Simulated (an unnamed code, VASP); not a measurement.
Cu3O in VASP and in the unnamed code

INCAR

```
SYSTEM = Cu3O
PREC = Accurate ; ENCUT = 600
EDIFF = 1E-7 ; ISMEAR = 0
SIGMA = 0.1 ; LREAL = .False.
LASPH = .True. ; NELM = 60
ALGO = Normal ; ISIF = 3
LWAVE = .False. ; LCHARG = .False.
GGA = PE ; IBRION = 2
NSW = 100 ; EDIFFG = -0.01
```

KPOINTS

```
Automatic mesh
0
Gamma
  14 14 14
  0 0 0
```

POSCAR

```
Cu3O
1.0
    0.0000000000      2.8394418700      2.8394418700
    2.8394418700      0.0000000000      2.8394418700
    2.8394418700      2.8394418700      0.0000000000
Cu O
3 1
Direct
    0.2500000000      0.2500000000      0.2500000000
    0.7500000000      0.7500000000      0.7500000000
    0.5000000000      0.5000000000      0.5000000000
    0.0000000000      0.0000000000      0.0000000000
```

Input for the unnamed code:

```yaml
crystal:
  lattice:
    - [0.0, 2.83944187, 2.83944187]
    - [2.83944187, 0.0, 2.83944187]
    - [2.83944187, 2.83944187, 0.0]
  atoms:
    - { symbol: Cu, position: [0.25, 0.25, 0.25] }
    - { symbol: Cu, position: [0.75, 0.75, 0.75] }
    - { symbol: Cu, position: [0.5, 0.5, 0.5] }
    - { symbol: O, position: [0.0, 0.0, 0.0] }
basis:
  ecutwfc: 420
kpoints:
  mp_grid: { grid: [14, 14, 14] }
hamiltonian:
  xc: pbe
scf:
  occupations: { method: gaussian, width: 0.1 }
output:
  forces: true
  stress: true
  eigenvalues: true
relax:
  adjacent_minimum: "off"
  f_tol: 0.01
  max_steps: 80
  cell: { stress_tol: 0.05 }
```

Change from the starting cell: species swapped into the NaHg3 type (Fm-3m, No. 225).

Alike in both runs: task relaxation of cell and atoms; functional PBE; k mesh 14 × 14 × 14; occupations gaussian, width 0.1 eV; no spin polarisation.

```csv
,VASP,unnamed code
version,VASP 6.6.1,unnamed code
potentials or method,"VASP PAW PBE potentials, release 64 (Cu, O)","scalar-relativistic, plane waves, PAW"
plane-wave cutoff (eV),600,420
valence electrons in the cell,39,63
```

```csv
,VASP,unnamed code,unnamed code less VASP
"gap on the k mesh at the Fermi level, each at its own relaxed structure (eV)",none,none,-
relaxed volume (Å³/atom),11.18,11.17,-0.013
relaxed length of the cell vector where the two differ most in proportion (Å),3.985,3.983,-0.0015
```

A gap of «none» marks a metal or a gap that the smearing closes. VASP's potentials hold 39 valence electrons a cell and the unnamed code's 63, so a difference there can come from the potentials and not from the codes.

Cost of the runs:

|  | VASP | unnamed code |
| --- | --- | --- |
| wall time | not given | 93 s |
| run on | 1 core | 1 thread |
| processor | Intel Xeon 8259CL | AMD EPYC (Zen 3) |
| launch command | `mpirun -np 1 vasp_std > vasp.out` | `dft run input.yaml --threads 1 --pin off --max-ram 2560MiB --backend cpu --events-out ev --progress --plain --runs-dir out` |

Each time is that of a single run on a shared host, so it is rough. The unnamed code's time covers its whole relaxation, of 5 steps. The unnamed code was a development build. These times show the scale of the cost.
